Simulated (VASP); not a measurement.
# Be5Te2 (P-3m1) in VASP: a series of runs

The runs below take Be5Te2 through single point, relaxation of cell and atoms, with PBE.

All numbers are computed with VASP 6.6.1; they aren't measurements. Logs are shortened: lines on timing, memory, paths and dates and some standing lists are left out, and cuts for length are marked.

### Step 1. The cell of the first run

It takes space group P-3m1 (No. 164, trigonal). The conventional cell has a = 3.925 Å, b = 3.925 Å, c = 11.098 Å, α = 90.00°, β = 90.00°, γ = 120.00°. Be (site symmetry 3m) has 2 Be at 2.09 to 2.41 Å and 3 Te at 2.43 Å within 2.8 Å. Be (site symmetry 3m) has 2 Be at 2.09 to 2.11 Å within 2.8 Å. Be (site symmetry -3m) has 2 Be at 2.41 Å and 6 Te at 2.74 Å within 3.2 Å. Te (site symmetry 3m) has 6 Be at 2.43 to 2.74 Å within 3.2 Å.

The cell was generated, and may not be a known phase.

### Step 2. Single point, PBE

The input, INCAR:

```
ALGO = Normal ; EDIFF = 1E-6
ENCUT = 600 ; GGA = PE
GGA_COMPAT = F ; ISIF = 2
ISMEAR = 0 ; LASPH = T
LCHARG = F ; LREAL = F
LWAVE = F ; NBANDS = 20
NELM = 120 ; PREC = Accurate
SIGMA = 0.2
```

The input, KPOINTS:

```
k-points
0
Gamma
  5 5 2
```

The input, POSCAR:

```
Be5Te2
1.0
    3.9247130493      0.0000000000      0.0000000000
   -1.9623565247      3.3989012033      0.0000000000
    0.0000000000      0.0000000000     11.0983427338
Be Te
5 2
Direct
    0.0000000000      0.0000000000      0.7831236941
    0.0000000000      0.0000000000      0.2168763059
    0.0000000000      0.0000000000      0.5950751899
    0.0000000000      0.0000000000      0.4049248101
    0.0000000000      0.0000000000      0.0000000000
    0.3333333333      0.6666666667      0.8615439070
    0.6666666667      0.3333333333      0.1384560930
```

Potentials or basis: VASP PAW PBE potentials, release 64 (Be, Te).

Started as:

```sh
$ cat potpaw_PBE.64/Be/POTCAR potpaw_PBE.64/Te/POTCAR > POTCAR
$ mpirun -np 1 vasp_std > vasp.out
```

OUTCAR:

```text
EDIFF = 1E-6
   ENCUT = 600
   GGA = PE
   ISIF = 2
   ISMEAR = 0
   LASPH = T
   LREAL = F
   NELM = 120
   PREC = Accurate

 ion  position               nearest neighbor table
   1  0.000  0.000  0.783-   3 2.09   6 2.43   6 2.43   6 2.43
   2  0.000  0.000  0.217-   4 2.09   7 2.43   7 2.43   7 2.43
   3  0.000  0.000  0.595-   1 2.09   4 2.11
   4  0.000  0.000  0.405-   2 2.09   3 2.11
   5  0.000  0.000  0.000-   6 2.74   7 2.74   7 2.74   6 2.74   7 2.74   6 2.74
   6  0.333  0.667  0.862-   1 2.43   1 2.43   1 2.43   5 2.74   5 2.74   5 2.74
   7  0.667  0.333  0.138-   2 2.43   2 2.43   2 2.43   5 2.74   5 2.74   5 2.74

  LATTYP: Found a hexagonal cell.
 ALAT       =     3.9247130493
 C/A-ratio  =     2.8278099811

  Lattice vectors:

 A1 = (   3.9247130493,   0.0000000000,   0.0000000000)
 A2 = (  -1.9623565247,   3.3989012033,   0.0000000000)
 A3 = (   0.0000000000,   0.0000000000,  11.0983427338)

Analysis of symmetry for initial positions (statically):
=====================================================================
 Subroutine PRICEL returns:
 Original cell was already a primitive cell.

 Routine SETGRP: Setting up the symmetry group for a
 hexagonal supercell.

 Subroutine GETGRP returns: Found 12 space group operations
 (whereof 12 operations were pure point group operations)
 out of a pool of 24 trial point group operations.

The static configuration has the point symmetry D_3d.

Analysis of symmetry for dynamics (positions and initial velocities):
=====================================================================
 Subroutine PRICEL returns:
 Original cell was already a primitive cell.

 Routine SETGRP: Setting up the symmetry group for a
 hexagonal supercell.

 Subroutine GETGRP returns: Found 12 space group operations
 (whereof 12 operations were pure point group operations)
 out of a pool of 24 trial point group operations.

The dynamic configuration has the point symmetry D_3d.

 Subroutine INISYM returns: Found 12 space group operations
 (whereof 12 operations are pure point group operations),
 and found     1 'primitive' translations

----------------------------------------------------------------------------------------

                                     Primitive cell

  volume of cell :     148.0487

  direct lattice vectors                    reciprocal lattice vectors
     3.924713049  0.000000000  0.000000000     0.254795698  0.147106365  0.000000000
    -1.962356525  3.398901203  0.000000000     0.000000000  0.294212729  0.000000000
     0.000000000  0.000000000 11.098342734     0.000000000  0.000000000  0.090103543

  length of vectors
     3.924713049  3.924713049 11.098342734     0.294212729  0.294212729  0.090103543

  position of ions in fractional coordinates (direct lattice)
     0.000000000  0.000000000  0.783123694
     0.000000000  0.000000000  0.216876306
     0.000000000  0.000000000  0.595075190
     0.000000000  0.000000000  0.404924810
     0.000000000  0.000000000  0.000000000
     0.333333333  0.666666667  0.861543907
     0.666666667  0.333333333  0.138456093

  ion indices of the primitive-cell ions
   primitive index   ion index
                 1           1
                 2           2
                 3           3
                 4           4
                 5           5
                 6           6
                 7           7

----------------------------------------------------------------------------------------

 KPOINTS: k-points

Automatic generation of k-mesh.
 Grid dimensions read from file:
 generate k-points for:    5    5    2

 Generating k-lattice:

  Cartesian coordinates                     Fractional coordinates (reciprocal lattice)
     0.050959140  0.029421273  0.000000000     0.200000000  0.000000000  0.000000000
     0.000000000  0.058842546  0.000000000     0.000000000  0.200000000  0.000000000
     0.000000000  0.000000000  0.045051771     0.000000000  0.000000000  0.500000000

  Length of vectors
     0.058842546  0.058842546  0.045051771

  Shift w.r.t. Gamma in fractional coordinates (k-lattice)
     0.000000000  0.000000000  0.000000000

 Subroutine IBZKPT returns following result:
 ===========================================

 Found     10 irreducible k-points:

 Following reciprocal coordinates:
            Coordinates               Weight
  0.000000  0.000000  0.000000      1.000000
  0.200000  0.000000  0.000000      6.000000
  0.400000  0.000000  0.000000      6.000000
  0.200000  0.200000  0.000000      6.000000
  0.400000  0.200000  0.000000      6.000000
  0.000000  0.000000  0.500000      1.000000
  0.200000  0.000000  0.500000      6.000000
  0.400000  0.000000  0.500000      6.000000
  0.200000  0.200000  0.500000      6.000000
  0.400000  0.200000  0.500000      6.000000
   k-points           NKPTS =     10   k-points in BZ     NKDIM =     10   number of bands    NBANDS=     20
   number of dos      NEDOS =    301   number of ions     NIONS =      7
   total plane-waves  NPLWV =  92160
   dimension x,y,z NGX =    32 NGY =   32 NGZ =   90
   dimension x,y,z NGXF=    64 NGYF=   64 NGZF=  180
   ions per type =               5   2
   NGX,Y,Z   is equivalent  to a cutoff of  13.55, 13.55, 13.48 a.u.
   NGXF,Y,Z  is equivalent  to a cutoff of  27.11, 27.11, 26.96 a.u.
 SYSTEM =  unknown system
   PREC   = accura    normal or accurate (medium, high low for compatibility)
   ISTART =      0    job   : 0-new  1-cont  2-samecut
   ICHARG =      2    charge: 1-file 2-atom 10-const
   ISPIN  =      1    spin polarized calculation?
   LNONCOLLINEAR =      F non collinear calculations
   LSORBIT =      F    spin-orbit coupling
   LASPH  =      T    aspherical Exc in radial PAW
   ENCUT  =  600.0 eV  44.10 Ry    6.64 a.u.   7.84  7.84 22.17*2*pi/ulx,y,z
   NELM   =    120;   NELMIN=  2; NELMDL= -5     # of ELM steps
   EDIFF  = 0.1E-05   stopping-criterion for ELM
   LREAL  =      F    real-space projection
   EDIFFG = 0.1E-04   stopping-criterion for IOM
   NSW    =      0    number of steps for IOM
   IBRION =     -1    ionic relax: 0-MD 1-quasi-New 2-CG
   NFREE  =      0    steps in history (QN), initial steepest desc. (CG)
   ISIF   =      2    stress and relaxation
   ISYM   =      2    0-nonsym 1-usesym 2-fastsym
   POTIM  = 0.5000    time-step for ionic-motion
   TEBEG  =    0.0;   TEEND  =   0.0 temperature during run
   PSTRESS=    0.0 pullay stress
   NELECT =      22.0000    total number of electrons
   NUPDOWN=      -1.0000    fix difference up-down
   EMIN   =  10.00;   EMAX   =-10.00  energy-range for DOS
   EFERMI =   0.00;   METHOD = LEGACY
   ISMEAR =     0;   SIGMA  =   0.20  broadening in eV -4-tet -1-fermi 0-gaus
   EFERMI_NEDOS =   21; number of points for ismear=-14 and -15
   IALGO  =     38    algorithm
   IMIX   =      4    mixing-type and parameters
     AMIX     =   0.40;   BMIX     =  1.00
     AMIX_MAG =   1.60;   BMIX_MAG =  1.00
  volume/ion in A,a.u.               =      21.15       142.73
  Fermi-wavevector in a.u.,A,eV,Ry     =   0.867123  1.638625 10.230259  0.751903
  Thomas-Fermi vector in A             =   1.985612
   LORBIT       =      0    0 simple, 1 ext, 2 COOP (PROOUT), +10 PAW based schemes
   GGA     = PE    functional components
   LHFCALC =     F    Hartree Fock is set to
   AEXX    =    0.0000 exact exchange contribution
   IVDW    =     0    specifies the selected vdW correction
   LEPSILON=     F    determine dielectric tensor
   LRPA    =     F    only Hartree local field effects (RPA)
 non-spin polarized calculation
 Gauss-broadening in eV      SIGMA  =   0.20
  energy-cutoff  :      600.00
  volume of cell :      148.05
 maximum number of plane-waves:      4976
 NGX is ok and might be reduce to    32

 number of electron      22.0000000 magnetization

 Free energy of the ion-electron system (eV)
  ---------------------------------------------------
  ext. energy  EPLUGINS =         0.00000000
  ---------------------------------------------------
  free energy    TOTEN  =       -19.44499595 eV

  energy without entropy =      -19.39927955  energy(sigma->0) =      -19.42213775

 E-fermi :   4.1625     XC(G=0):  -8.4019

 val. band max:        4.0641612224   @ k =   0.0000   0.0000   0.0000
 cond. band min:       4.2170902847   @ k =   0.4000   0.0000   0.0000
 fundamental gap:      0.1529290623
 Fermi energy:         4.1625425710

 k-point     1 :       0.0000    0.0000    0.0000
  band No.  band energies     occupation
      1      -9.8293      2.00000
      2      -8.9275      2.00000
      3      -2.3122      2.00000
      4      -0.2412      2.00000
      5       0.2599      2.00000
      6       1.7622      2.00000
[... 12 lines left out ...]
     19       7.3022      0.00000
     20       9.2159      0.00000

 k-point     2 :       0.2000    0.0000    0.0000
  band No.  band energies     occupation
      1      -9.4580      2.00000
      2      -8.6175      2.00000
      3      -1.9484      2.00000
      4      -0.8576      2.00000
      5      -0.2085      2.00000
      6       0.1974      2.00000
[... 12 lines left out ...]
     19       8.0023      0.00000
     20       8.0252      0.00000

 k-point     3 :       0.4000    0.0000    0.0000
  band No.  band energies     occupation
      1      -8.5699      2.00000
      2      -8.0395      2.00000
      3      -3.2091      2.00000
      4      -2.6217      2.00000
      5      -0.6364      2.00000
      6      -0.0442      2.00000
[... 12 lines left out ...]
     19       8.7155      0.00000
     20       8.8233      0.00000

 k-point     4 :       0.2000    0.2000    0.0000
  band No.  band energies     occupation
      1      -8.8068      2.00000
      2      -8.1469      2.00000
      3      -2.4023      2.00000
      4      -2.0754      2.00000
      5      -1.1026      2.00000
      6      -0.3113      2.00000
[... 12 lines left out ...]
     19       7.6568      0.00000
     20       7.9607      0.00000

 k-point     5 :       0.4000    0.2000    0.0000
  band No.  band energies     occupation
      1      -8.1360      2.00000
      2      -7.9016      2.00000
      3      -3.4142      2.00000
      4      -2.7300      2.00000
      5      -1.3800      2.00000
      6      -0.9017      2.00000
[... 12 lines left out ...]
     19       8.5445      0.00000
     20       9.0931      0.00000

 k-point     6 :       0.0000    0.0000    0.5000
  band No.  band energies     occupation
      1      -9.8292      2.00000
      2      -8.9280      2.00000
      3      -2.2371      2.00000
      4      -0.8083      2.00000
      5       1.3395      2.00000
      6       1.7634      2.00000
[... 12 lines left out ...]
     19       7.7101      0.00000
     20       8.6093      0.00000

 k-point     7 :       0.2000    0.0000    0.5000
  band No.  band energies     occupation
      1      -9.4579      2.00000
      2      -8.6179      2.00000
      3      -1.8878      2.00000
      4      -0.8848      2.00000
      5      -0.3455      2.00000
      6      -0.1076      2.00000
[... 12 lines left out ...]
     19       8.0969      0.00000
     20       8.2737      0.00000

 k-point     8 :       0.4000    0.0000    0.5000
  band No.  band energies     occupation
      1      -8.5697      2.00000
      2      -8.0397      2.00000
      3      -3.2096      2.00000
      4      -2.6241      2.00000
      5      -0.5743      2.00000
      6      -0.0431      2.00000
[... 12 lines left out ...]
     19       8.9766      0.00000
     20       9.7333      0.00000

 k-point     9 :       0.2000    0.2000    0.5000
  band No.  band energies     occupation
      1      -8.8067      2.00000
      2      -8.1472      2.00000
      3      -2.4021      2.00000
      4      -2.0802      2.00000
      5      -1.0501      2.00000
      6      -0.3252      2.00000
[... 12 lines left out ...]
     19       7.8227      0.00000
     20       8.7638      0.00000

 k-point    10 :       0.4000    0.2000    0.5000
  band No.  band energies     occupation
      1      -8.1359      2.00000
      2      -7.9016      2.00000
      3      -3.4139      2.00000
      4      -2.7323      2.00000
      5      -1.3820      2.00000
      6      -0.9037      2.00000
[... 12 lines left out ...]
     19       8.1663      0.00000
     20       8.5669      0.00000

------------------------ aborting loop because EDIFF is reached ----------------------------------------

  FORCE on cell =-STRESS in cart. coord.  units (eV):
  Direction    XX          YY          ZZ          XY          YZ          ZX
  --------------------------------------------------------------------------------------
  -------------------------------------------------------------------------------------
  Total        0.1634480      0.1634480      0.5967703     -0.0000000     -0.0000000     -0.0000000
  in kB        1.7688277      1.7688277      6.4582252     -0.0000000     -0.0000000     -0.0000000
  external PRESSURE =       3.3319602 kB  Pullay stress =       0.0000000 kB

 VOLUME and BASIS-vectors are now :
 -----------------------------------------------------------------------------
  energy-cutoff  :      600.00
  volume of cell :      148.05
      direct lattice vectors                 reciprocal lattice vectors
     3.924713049  0.000000000  0.000000000     0.254795698  0.147106365  0.000000000
    -1.962356525  3.398901203  0.000000000     0.000000000  0.294212729  0.000000000
     0.000000000  0.000000000 11.098342734     0.000000000  0.000000000  0.090103543

 POSITION                                       TOTAL-FORCE (eV/Angst)
 -----------------------------------------------------------------------------------
      0.00000      0.00000      8.69138        -0.000000     -0.000000     -0.021516
      0.00000      0.00000      2.40697         0.000000      0.000000      0.021516
      0.00000      0.00000      6.60435         0.000000      0.000000      0.022327
      0.00000      0.00000      4.49399         0.000000     -0.000000     -0.022327
      0.00000      0.00000      0.00000         0.000000      0.000000      0.000000
     -0.00000      2.26593      9.56171         0.000000      0.000000     -0.034415
      1.96236      1.13297      1.53663        -0.000000     -0.000000      0.034415
 -----------------------------------------------------------------------------------
    total drift:                                0.000000      0.000000     -0.000000

  FREE ENERGIE OF THE ION-ELECTRON SYSTEM (eV)
  ---------------------------------------------------
  free  energy   TOTEN  =       -19.4449959452 eV

  energy  without entropy=      -19.3992795491  energy(sigma->0) =      -19.42213775
```

It took 38 s on 1 thread of Intel Xeon (Emerald Rapids), shared host; peak memory 0.29 GiB.

What came out:

```
Free energy            : -19.4450 eV
Pressure               : 0.3 GPa
Largest force          : 0.034 eV/Å
Band gap on the k mesh : zero (bands 11 and 12 overlap by 0.47 eV)
```

Forces in eV/Å, atoms in the order of the input:
```
Be   0.000  0.000 -0.022
Be   0.000  0.000  0.022
Be   0.000  0.000  0.022
Be   0.000  0.000 -0.022
Be   0.000  0.000  0.000
Te   0.000  0.000 -0.034
Te   0.000  0.000  0.034
```

Caveat: the k points lie up to 0.37 Å⁻¹ apart; semilocal functionals underestimate gaps, and a narrow one can read as zero; spin-orbit coupling is left out, which moves the levels of the heavy elements.

[end of part 1 of 2]

The gap in the log of VASP goes by the Fermi energy; the results here count the filled bands.